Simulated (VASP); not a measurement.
# Hf4Si3O16 (a cell with a defect) in VASP: further runs, part 2 of 2

VASP 6.6.1. Earlier steps stand in the parts before.

### 3 Single point, PBE

The input, INCAR:

```
SYSTEM = Hf4Si3O16
ALGO     = Normal         ! electronic algorithm
EDIFF    = 1E-6           ! SCF threshold, eV
ENCUT    = 520            ! plane-wave cutoff, eV
GGA      = PE             ! functional
GGA_COMPAT= .FALSE.      
ISIF     = 2              ! what is computed and relaxed
ISMEAR   = -1             ! smearing method
LASPH    = .TRUE.         ! aspherical terms in the spheres
LCHARG   = .FALSE.        ! write CHGCAR
LREAL    = .FALSE.        ! projectors in reciprocal space
LWAVE    = .FALSE.        ! write WAVECAR
NBANDS   = 91             ! bands
NELECT   = 152.0        
NELM     = 120            ! most SCF steps
PREC     = Accurate       ! precision mode
SIGMA    = 0.01           ! smearing width, eV
```

The input, KPOINTS:

```
Automatic mesh
0
Gamma
  1 1 1
  0.25 0.25 0.25
```

The input, POSCAR:

```
Hf4Si3O16
1.0
    6.6453439200      0.0000000000      0.0000000000
    0.0000000000      6.6453439200      0.0000000000
    0.0000000000      0.0000000000      6.0143162900
Hf Si O
4 3 16
Direct
   -0.0052510450      0.0019819892      0.0255724828
    0.4944099266      0.5015316047      0.4325416015
   -0.0054779708      0.5018057816      0.2290690967
    0.4951674495      0.0011395949      0.7290255099
    0.4944823081      0.5012875240      0.9449498041
    0.4947280441      0.0015905874      0.2290433249
   -0.0049422574      0.0019094572      0.5131534245
   -0.0029115122      0.8224111597      0.3355772964
    0.4943584620      0.3087740867      0.7831540233
    0.2029944599      0.5005272925      0.5018716766
    0.6746990154      0.0022185458      0.0532090407
    0.3150163521      0.0018653662      0.0529767616
    0.7868554379      0.5039061996      0.5008594252
   -0.0064837878      0.1813600642      0.3357731623
    0.4947859794      0.6951778652      0.7848666037
    0.3150174054      0.5025208688      0.1223361002
    0.8014020138      0.0015377684      0.6735443905
   -0.0076223293      0.7094674191      0.9573527102
    0.4945139092      0.1812751928      0.4051737359
   -0.0040541167      0.2933562241      0.9561248067
    0.4943194874      0.8215982597      0.4048327162
    0.1877860672      0.0020615938      0.6746901567
    0.6739773071      0.4990467070      0.1224977145
```

Potentials or basis: VASP PAW PBE potentials, release 64 (Hf_pv, Si, O).

Run with:

```bash
$ cat potpaw_PBE.64/Hf_pv/POTCAR potpaw_PBE.64/Si/POTCAR potpaw_PBE.64/O/POTCAR > POTCAR
$ mpirun -np 1 vasp_std > vasp.out
```

OUTCAR:

```text
SYSTEM = Hf4Si3O16
   EDIFF = 1E-6
   ENCUT = 520
   GGA = PE
   ISIF = 2
   ISMEAR = -1
   LASPH = .TRUE.
   LREAL = .FALSE.
   NELECT = 152.0
   NELM = 120
   PREC = Accurate

 ion  position               nearest neighbor table
   1  0.995  0.002  0.026-  20 1.98  18 1.99  11 2.13  12 2.13   8 2.21  14 2.21  22 2.47  17 2.48
                             7 2.93   7 3.08   3 3.54   3 3.54   4 3.77   4 3.77
   2  0.494  0.502  0.433-  10 1.98  13 1.99  21 2.13  19 2.13  23 2.21  16 2.21   9 2.47  15 2.48
                             5 2.93   5 3.08   3 3.54   3 3.54   4 3.77   4 3.77
   3  0.995  0.502  0.229-  18 2.14  13 2.14  10 2.15  20 2.15  14 2.22  16 2.22  23 2.22   8 2.22
                             1 3.54   2 3.54   2 3.54   1 3.54
   4  0.495  0.001  0.729-  15 2.06  17 2.06  22 2.07   9 2.07  11 2.29  21 2.29  19 2.29  12 2.29
                             6 3.01   6 3.01   2 3.77   1 3.77   2 3.77   1 3.77
   5  0.494  0.501  0.945-  16 1.60  23 1.60   9 1.61  15 1.61   2 2.93   2 3.08
   6  0.495  0.002  0.229-  12 1.60  19 1.60  21 1.60  11 1.60   4 3.01   4 3.01
   7  0.995  0.002  0.513-  14 1.60   8 1.60  22 1.61  17 1.61   1 2.93   1 3.08
   8  0.997  0.822  0.336-   7 1.60   1 2.21   3 2.22
   9  0.494  0.309  0.783-   5 1.61   4 2.07   2 2.47
  10  0.203  0.501  0.502-   2 1.98   3 2.15
  11  0.675  0.002  0.053-   6 1.60   1 2.13   4 2.29
  12  0.315  0.002  0.053-   6 1.60   1 2.13   4 2.29
  13  0.787  0.504  0.501-   2 1.99   3 2.14
  14  0.994  0.181  0.336-   7 1.60   1 2.21   3 2.22
  15  0.495  0.695  0.785-   5 1.61   4 2.06   2 2.48
  16  0.315  0.503  0.122-   5 1.60   2 2.21   3 2.22
  17  0.801  0.002  0.674-   7 1.61   4 2.06   1 2.48
  18  0.992  0.709  0.957-   1 1.99   3 2.14
  19  0.495  0.181  0.405-   6 1.60   2 2.13   4 2.29
  20  0.996  0.293  0.956-   1 1.98   3 2.15
  21  0.494  0.822  0.405-   6 1.60   2 2.13   4 2.29
  22  0.188  0.002  0.675-   7 1.61   4 2.07   1 2.47
  23  0.674  0.499  0.122-   5 1.60   2 2.21   3 2.22

  LATTYP: Found a simple tetragonal cell.
 ALAT       =     6.6453439200
 C/A-ratio  =     0.9050421411

  Lattice vectors:

 A1 = (   6.6453439200,   0.0000000000,   0.0000000000)
 A2 = (   0.0000000000,   6.6453439200,   0.0000000000)
[... 174 lines left out ...]
   GGA     = PE    functional components
   LHFCALC =     F    Hartree Fock is set to
   AEXX    =    0.0000 exact exchange contribution
   IVDW    =     0    specifies the selected vdW correction
   LEPSILON=     F    determine dielectric tensor
   LRPA    =     F    only Hartree local field effects (RPA)
 non-spin polarized calculation
  energy-cutoff  :      520.00
  volume of cell :      265.60
 maximum number of plane-waves:      7147
 NGX is ok and might be reduce to    50
   NGX = 25   NGY = 25   NGZ = 23

 number of electron     152.0000013 magnetization

 Free energy of the ion-electron system (eV)
  ---------------------------------------------------
  ext. energy  EPLUGINS =         0.00000000
  ---------------------------------------------------
  free energy    TOTEN  =      -184.55613513 eV

  energy without entropy =     -184.55613513  energy(sigma->0) =     -184.55613513

 E-fermi :   4.2830     XC(G=0): -10.8230

 val. band max:        3.9857016686   @ k =   0.2500  -0.2500   0.2500
 cond. band min:       7.2832633492   @ k =   0.2500   0.2500   0.2500
 fundamental gap:      3.2975616807
 Fermi energy:         4.2829789613

 k-point     1 :       0.2500    0.2500    0.2500
  band No.  band energies     occupation
      1     -28.1671      2.00000
      2     -28.0916      2.00000
      3     -28.0903      2.00000
      4     -26.6118      2.00000
      5     -26.6087      2.00000
      6     -26.5898      2.00000
[... 353 lines left out ...]
     87       9.5906      0.00000
     88       9.8375      0.00000
 [bands above 88 left out]

------------------------ aborting loop because EDIFF is reached ----------------------------------------

  FORCE on cell =-STRESS in cart. coord.  units (eV):
  Direction    XX          YY          ZZ          XY          YZ          ZX
  --------------------------------------------------------------------------------------
  -------------------------------------------------------------------------------------
  Total       44.1397141     44.1316688     51.1789775     -0.0252314      0.0676877      0.0423778
  in kB      266.2679596    266.2194271    308.7315401     -0.1522054      0.4083188      0.2556391
  external PRESSURE =     280.4063089 kB  Pullay stress =       0.0000000 kB

 VOLUME and BASIS-vectors are now :
 -----------------------------------------------------------------------------
  energy-cutoff  :      520.00
  volume of cell :      265.60
      direct lattice vectors                 reciprocal lattice vectors
     6.645343920  0.000000000  0.000000000     0.150481301  0.000000000  0.000000000
     0.000000000  6.645343920  0.000000000     0.000000000  0.150481301  0.000000000
     0.000000000  0.000000000  6.014316290     0.000000000  0.000000000  0.166269939

 POSITION                                       TOTAL-FORCE (eV/Angst)
 -----------------------------------------------------------------------------------
      6.61045      0.01317      0.15380         0.031536     -0.035511      0.028930
      3.28552      3.33285      2.60144         0.035005     -0.038430     -0.032365
      6.60894      3.33467      1.37769        -0.009254      0.012518     -0.002254
      3.29056      0.00757      4.38459        -0.057690      0.077785      0.002404
      3.28600      3.33123      5.68323         0.026966      0.000596     -0.041743
      3.28764      0.01057      1.37754        -0.008255      0.017151     -0.000963
[... 15 lines left out ...]
      1.24790      0.01370      4.05780         0.185975     -0.013641      0.082964
      4.47881      3.31634      0.73674         0.093368      0.005338      0.135971
 -----------------------------------------------------------------------------------
    total drift:                                0.000019      0.005126     -0.000372

  FREE ENERGIE OF THE ION-ELECTRON SYSTEM (eV)
  ---------------------------------------------------
  free  energy   TOTEN  =      -184.5561351305 eV

  energy  without entropy=     -184.5561351305  energy(sigma->0) =     -184.55613513
```

It took 2.3 min on 1 thread of Intel Xeon (Emerald Rapids), shared host; peak memory 0.37 GiB.

What came out:

```yaml
Free_energy: -184.5561 eV
Largest_force: 0.226 eV/Å
```

Forces on the atoms (eV/Å):
```
Hf   0.032 -0.036  0.029
Hf   0.035 -0.038 -0.032
Hf  -0.009  0.013 -0.002
Hf  -0.058  0.078  0.002
Si   0.027  0.001 -0.042
Si  -0.008  0.017 -0.001
Si  -0.001 -0.033  0.044
O   -0.003 -0.090 -0.129
O    0.011 -0.200 -0.086
O    0.048  0.024 -0.137
O    0.132 -0.008 -0.124
O   -0.136 -0.011 -0.121
O   -0.090 -0.019 -0.100
O    0.001  0.135 -0.181
O    0.009  0.146 -0.094
O   -0.132  0.005  0.178
O   -0.159 -0.009  0.091
O    0.025  0.090  0.097
O    0.012  0.132  0.118
O   -0.023 -0.050  0.143
O    0.008 -0.137  0.129
O    0.186 -0.014  0.083
O    0.093  0.005  0.136
```

Caveat: the cell carries a net charge on a neutralising background, which shifts energy and pressure; the cell is charged against a uniform background, so pressure and absolute levels hang on convention; spin-orbit coupling is left out, which moves the levels of the heavy elements.
